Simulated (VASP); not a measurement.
# MgO (Fm-3m) in VASP: further runs

MgO is run at these levels: PBE; tasks: single point.

Everything below comes from runs of VASP 6.6.1. Logs are shortened: lines on timing, memory, paths and dates and some standing lists are left out, and cuts for length are marked.

## (1) The cell of the first run

The structure is cubic, space group Fm-3m (No. 225). The conventional cell has a = 4.212 Å, b = 4.212 Å, c = 4.212 Å, α = 90.00°, β = 90.00°, γ = 90.00°. Within 2.8 Å of Mg (site symmetry m-3m) lie 6 O at 2.11 Å. Within 2.8 Å of O (site symmetry m-3m) lie 6 Mg at 2.11 Å.

## (2) Single point, PBE

The input, INCAR:

```
ALGO = Normal
EDIFF = 1E-6
ENCUT = 600
GGA = PE
GGA_COMPAT = F
ISIF = 2
ISMEAR = 0
LASPH = T
LCHARG = F
LREAL = F
LWAVE = F
NBANDS = 11
NELM = 120
PREC = Accurate
SIGMA = 0.01
```

The input, KPOINTS:

```
k-points
0
Gamma
  8 8 8
```

The input, POSCAR:

```
MgO
1.0
    0.0000000000      2.1059355661      2.1059355661
    2.1059355661      0.0000000000      2.1059355661
    2.1059355661      2.1059355661      0.0000000000
Mg O
1 1
Direct
    0.0000000000      0.0000000000      0.0000000000
    0.5000000000      0.5000000000      0.5000000000
```

Potentials or basis: VASP PAW PBE potentials, release 64 (Mg, O).

On the command line:

```console
$ cat potpaw_PBE.64/Mg/POTCAR potpaw_PBE.64/O/POTCAR > POTCAR
$ mpirun -np 1 vasp_std > vasp.out
```

OUTCAR:

```text
EDIFF = 1E-6
   ENCUT = 600
   GGA = PE
   ISIF = 2
   ISMEAR = 0
   LASPH = T
   LREAL = F
   NELM = 120
   PREC = Accurate

 ion  position               nearest neighbor table
   1  0.000  0.000  0.000-   2 2.11   2 2.11   2 2.11   2 2.11   2 2.11   2 2.11
   2  0.500  0.500  0.500-   1 2.11   1 2.11   1 2.11   1 2.11   1 2.11   1 2.11

  LATTYP: Found a face centered cubic cell.
 ALAT       =     4.2118711322

  Lattice vectors:

 A1 = (   0.0000000000,   2.1059355661,   2.1059355661)
 A2 = (   2.1059355661,   0.0000000000,   2.1059355661)
 A3 = (   2.1059355661,   2.1059355661,   0.0000000000)

Analysis of symmetry for initial positions (statically):
=====================================================================
 Subroutine PRICEL returns:
 Original cell was already a primitive cell.

 Routine SETGRP: Setting up the symmetry group for a
 face centered cubic supercell.

 Subroutine GETGRP returns: Found 48 space group operations
 (whereof 48 operations were pure point group operations)
 out of a pool of 48 trial point group operations.

The static configuration has the point symmetry O_h .

Analysis of symmetry for dynamics (positions and initial velocities):
=====================================================================
 Subroutine PRICEL returns:
 Original cell was already a primitive cell.

 Routine SETGRP: Setting up the symmetry group for a
 face centered cubic supercell.

 Subroutine GETGRP returns: Found 48 space group operations
 (whereof 48 operations were pure point group operations)
 out of a pool of 48 trial point group operations.

The dynamic configuration has the point symmetry O_h .

 Subroutine INISYM returns: Found 48 space group operations
 (whereof 48 operations are pure point group operations),
 and found     1 'primitive' translations

----------------------------------------------------------------------------------------

                                     Primitive cell

  volume of cell :      18.6795

  direct lattice vectors                    reciprocal lattice vectors
     0.000000000  2.105935566  2.105935566    -0.237424168  0.237424168  0.237424168
     2.105935566  0.000000000  2.105935566     0.237424168 -0.237424168  0.237424168
     2.105935566  2.105935566  0.000000000     0.237424168  0.237424168 -0.237424168

  length of vectors
     2.978242639  2.978242639  2.978242639     0.411230722  0.411230722  0.411230722

  position of ions in fractional coordinates (direct lattice)
     0.000000000  0.000000000  0.000000000
     0.500000000  0.500000000  0.500000000

  ion indices of the primitive-cell ions
   primitive index   ion index
                 1           1
                 2           2

----------------------------------------------------------------------------------------

 KPOINTS: k-points

Automatic generation of k-mesh.
 Grid dimensions read from file:
 generate k-points for:    8    8    8

 Generating k-lattice:

  Cartesian coordinates                     Fractional coordinates (reciprocal lattice)
    -0.029678021  0.029678021  0.029678021     0.125000000  0.000000000  0.000000000
     0.029678021 -0.029678021  0.029678021     0.000000000  0.125000000  0.000000000
     0.029678021  0.029678021 -0.029678021     0.000000000  0.000000000  0.125000000

  Length of vectors
     0.051403840  0.051403840  0.051403840

  Shift w.r.t. Gamma in fractional coordinates (k-lattice)
     0.000000000  0.000000000  0.000000000

 Subroutine IBZKPT returns following result:
 ===========================================

 Found     29 irreducible k-points:

 Following reciprocal coordinates:
            Coordinates               Weight
  0.000000  0.000000  0.000000      1.000000
  0.125000  0.000000  0.000000      8.000000
  0.250000  0.000000  0.000000      8.000000
  0.375000  0.000000  0.000000      8.000000
  0.500000  0.000000  0.000000      4.000000
  0.125000  0.125000  0.000000      6.000000
[... 16 lines left out ...]
  0.500000  0.250000  0.125000     48.000000
 -0.375000  0.250000  0.125000     24.000000
 [... further k-points ...]
   k-points           NKPTS =     29   k-points in BZ     NKDIM =     29   number of bands    NBANDS=     11
   number of dos      NEDOS =    301   number of ions     NIONS =      2
   total plane-waves  NPLWV =  13824
   dimension x,y,z NGX =    24 NGY =   24 NGZ =   24
   dimension x,y,z NGXF=    48 NGYF=   48 NGZF=   48
   ions per type =               1   1
   NGX,Y,Z   is equivalent  to a cutoff of  13.40, 13.40, 13.40 a.u.
   NGXF,Y,Z  is equivalent  to a cutoff of  26.79, 26.79, 26.79 a.u.
 SYSTEM =  unknown system
   PREC   = accura    normal or accurate (medium, high low for compatibility)
   ISTART =      0    job   : 0-new  1-cont  2-samecut
   ICHARG =      2    charge: 1-file 2-atom 10-const
   ISPIN  =      1    spin polarized calculation?
   LNONCOLLINEAR =      F non collinear calculations
   LSORBIT =      F    spin-orbit coupling
   LASPH  =      T    aspherical Exc in radial PAW
   ENCUT  =  600.0 eV  44.10 Ry    6.64 a.u.   5.95  5.95  5.95*2*pi/ulx,y,z
   NELM   =    120;   NELMIN=  2; NELMDL= -5     # of ELM steps
   EDIFF  = 0.1E-05   stopping-criterion for ELM
   LREAL  =      F    real-space projection
   EDIFFG = 0.1E-04   stopping-criterion for IOM
   NSW    =      0    number of steps for IOM
   IBRION =     -1    ionic relax: 0-MD 1-quasi-New 2-CG
   NFREE  =      0    steps in history (QN), initial steepest desc. (CG)
   ISIF   =      2    stress and relaxation
   ISYM   =      2    0-nonsym 1-usesym 2-fastsym
   POTIM  = 0.5000    time-step for ionic-motion
   TEBEG  =    0.0;   TEEND  =   0.0 temperature during run
   PSTRESS=    0.0 pullay stress
   NELECT =       8.0000    total number of electrons
   NUPDOWN=      -1.0000    fix difference up-down
   EMIN   =  10.00;   EMAX   =-10.00  energy-range for DOS
   EFERMI =   0.00;   METHOD = LEGACY
   ISMEAR =     0;   SIGMA  =   0.01  broadening in eV -4-tet -1-fermi 0-gaus
   EFERMI_NEDOS =   21; number of points for ismear=-14 and -15
   IALGO  =     38    algorithm
   IMIX   =      4    mixing-type and parameters
     AMIX     =   0.40;   BMIX     =  1.00
     AMIX_MAG =   1.60;   BMIX_MAG =  1.00
  volume/ion in A,a.u.               =       9.34        63.03
  Fermi-wavevector in a.u.,A,eV,Ry     =   1.234004  2.331929 20.718473  1.522765
  Thomas-Fermi vector in A             =   2.368711
   LORBIT       =      0    0 simple, 1 ext, 2 COOP (PROOUT), +10 PAW based schemes
   GGA     = PE    functional components
   LHFCALC =     F    Hartree Fock is set to
   AEXX    =    0.0000 exact exchange contribution
   IVDW    =     0    specifies the selected vdW correction
   LEPSILON=     F    determine dielectric tensor
   LRPA    =     F    only Hartree local field effects (RPA)
 non-spin polarized calculation
 Gauss-broadening in eV      SIGMA  =   0.01
  energy-cutoff  :      600.00
  volume of cell :       18.68
 maximum number of plane-waves:       636
   NGX = 11   NGY = 11   NGZ = 11

 number of electron       8.0000005 magnetization

 Free energy of the ion-electron system (eV)
  ---------------------------------------------------
  ext. energy  EPLUGINS =         0.00000000
  ---------------------------------------------------
  free energy    TOTEN  =       -11.90887153 eV

  energy without entropy =      -11.90887153  energy(sigma->0) =      -11.90887153

 E-fermi :   3.2274     XC(G=0): -11.0789

 val. band max:        3.1860398154   @ k =   0.0000   0.0000   0.0000
 cond. band min:       7.9150758561   @ k =   0.0000   0.0000   0.0000
 fundamental gap:      4.7290360406
 Fermi energy:         3.2274499955

 k-point     1 :       0.0000    0.0000    0.0000
  band No.  band energies     occupation
      1     -14.0771      2.00000
      2       3.1860      2.00000
      3       3.1860      2.00000
      4       3.1860      2.00000
      5       7.9151      0.00000
      6      18.9891      0.00000
      7      18.9891      0.00000
      8      18.9891      0.00000
      9      22.9049      0.00000
     10      24.6806      0.00000
     11      24.6806      0.00000

 k-point     2 :       0.1250    0.0000    0.0000
  band No.  band energies     occupation
      1     -13.9140      2.00000
      2       2.2320      2.00000
      3       3.0829      2.00000
      4       3.0829      2.00000
      5       8.8292      0.00000
      6      17.3095      0.00000
      7      19.3480      0.00000
      8      19.3480      0.00000
      9      23.7132      0.00000
     10      23.7132      0.00000
     11      25.0667      0.00000

 k-point     3 :       0.2500    0.0000    0.0000
  band No.  band energies     occupation
      1     -13.4901      2.00000
      2       0.5274      2.00000
      3       2.8454      2.00000
      4       2.8454      2.00000
      5      10.2763      0.00000
      6      15.7634      0.00000
      7      19.8424      0.00000
      8      19.8424      0.00000
      9      23.3232      0.00000
     10      23.3232      0.00000
     11      25.1815      0.00000

 k-point     4 :       0.3750    0.0000    0.0000
  band No.  band energies     occupation
      1     -13.0121      2.00000
      2      -0.8806      2.00000
      3       2.6220      2.00000
      4       2.6220      2.00000
      5      10.9900      0.00000
      6      15.5661      0.00000
      7      19.6690      0.00000
      8      19.6690      0.00000
      9      24.3922      0.00000
     10      24.6366      0.00000
     11      24.6366      0.00000
[... 239 lines left out ...]
 k-point    22 :       0.3750    0.2500    0.1250
  band No.  band energies     occupation
      1     -13.1864      2.00000
      2       0.1707      2.00000
      3       2.0347      2.00000
      4       2.5713      2.00000
      5      11.6809      0.00000
      6      14.6760      0.00000
      7      18.2701      0.00000
      8      20.7354      0.00000
      9      21.3013      0.00000
     10      25.6294      0.00000
     11      29.0163      0.00000

 k-point    23 :       0.5000    0.2500    0.1250
  band No.  band energies     occupation
      1     -12.8100      2.00000
      2      -0.5200      2.00000
      3       1.4594      2.00000
      4       2.3190      2.00000
      5      12.6833      0.00000
      6      14.8421      0.00000
      7      17.1099      0.00000
      8      20.3333      0.00000
      9      22.8742      0.00000
     10      25.5967      0.00000
     11      29.2127      0.00000

 k-point    24 :      -0.3750    0.2500    0.1250
  band No.  band energies     occupation
      1     -12.6427      2.00000
      2      -0.8137      2.00000
      3       1.2520      2.00000
      4       2.1998      2.00000
      5      12.8605      0.00000
      6      15.3868      0.00000
      7      16.6798      0.00000
      8      20.0874      0.00000
      9      23.7159      0.00000
     10      25.2670      0.00000
     11      29.3506      0.00000

 [... further k-points ...]

------------------------ aborting loop because EDIFF is reached ----------------------------------------

  FORCE on cell =-STRESS in cart. coord.  units (eV):
  Direction    XX          YY          ZZ          XY          YZ          ZX
  --------------------------------------------------------------------------------------
  -------------------------------------------------------------------------------------
  Total        0.4335024      0.4335024      0.4335024     -0.0000000      0.0000000      0.0000000
  in kB       37.1823480     37.1823480     37.1823480     -0.0000000      0.0000000      0.0000000
  external PRESSURE =      37.1823480 kB  Pullay stress =       0.0000000 kB

 VOLUME and BASIS-vectors are now :
 -----------------------------------------------------------------------------
  energy-cutoff  :      600.00
  volume of cell :       18.68
      direct lattice vectors                 reciprocal lattice vectors
     0.000000000  2.105935566  2.105935566    -0.237424168  0.237424168  0.237424168
     2.105935566  0.000000000  2.105935566     0.237424168 -0.237424168  0.237424168
     2.105935566  2.105935566  0.000000000     0.237424168  0.237424168 -0.237424168

 POSITION                                       TOTAL-FORCE (eV/Angst)
 -----------------------------------------------------------------------------------
      0.00000      0.00000      0.00000        -0.000000     -0.000000     -0.000000
      2.10594      2.10594      2.10594         0.000000      0.000000      0.000000
 -----------------------------------------------------------------------------------
    total drift:                               -0.000000     -0.000000      0.000000

  FREE ENERGIE OF THE ION-ELECTRON SYSTEM (eV)
  ---------------------------------------------------
  free  energy   TOTEN  =       -11.9088715340 eV

  energy  without entropy=      -11.9088715340  energy(sigma->0) =      -11.90887153
```

Run time: 4.4 s. Hardware: 1 thread of Intel Xeon 8481C, shared host; peak memory 0.14 GiB.

What came out:

* Free energy: -11.9089 eV
* Pressure: 3.7 GPa
* Band gap on the k mesh: 4.73 eV

Caveat: the cell stands under pressure.

## (3) Single point, PBE

The input, INCAR:

```
SYSTEM = MgO
PREC     = Accurate       ! precision mode
ENCUT    = 600            ! plane-wave cutoff, eV
EDIFF    = 1E-6           ! SCF threshold, eV
ISMEAR   = 0              ! smearing method
SIGMA    = 0.01           ! smearing width, eV
LREAL    = .False.        ! projectors in reciprocal space
LASPH    = .True.         ! aspherical terms in the spheres
NELM     = 120            ! most SCF steps
ALGO     = Normal         ! electronic algorithm
ISIF     = 2              ! what is computed and relaxed
LWAVE    = .False.        ! write WAVECAR
LCHARG   = .True.         ! write CHGCAR
GGA      = PE             ! functional
LELF     = .True.         ! ELF
LVHAR    = .True.       
NBANDS   = 11             ! bands
GGA_COMPAT= .False.
```

The input, KPOINTS:

```
regular mesh
0
Gamma
  8 8 8
  0 0 0
```

POSCAR is that of step 2.

Potentials or basis: VASP PAW PBE potentials, release 64 (Mg, O).

On the command line:

```console
$ cat potpaw_PBE.64/Mg/POTCAR potpaw_PBE.64/O/POTCAR > POTCAR
$ mpirun -np 1 vasp_std > vasp.out
```

It took 7.4 s on 1 thread of Intel Xeon 8481C, shared host; peak memory 0.14 GiB.

It converged, with:

```
Free energy            : -11.9089 eV
Pressure               : 3.7 GPa
Band gap on the k mesh : 4.73 eV
```

Levels at points of the mesh, in eV from the valence-band top:
```tsv
k point	band 2	band 3	band 4	band 5	band 6	band 7
(0.00, 0.00, 0.00)	0.00	0.00	0.00	4.73	15.80	15.80
(0.50, 0.00, 0.00)	-4.62	-0.65	-0.65	7.90	12.61	16.31
(0.50, 0.50, 0.00)	-4.08	-1.35	-1.35	9.12	9.97	13.10
```

Caveat: the cell stands under pressure.
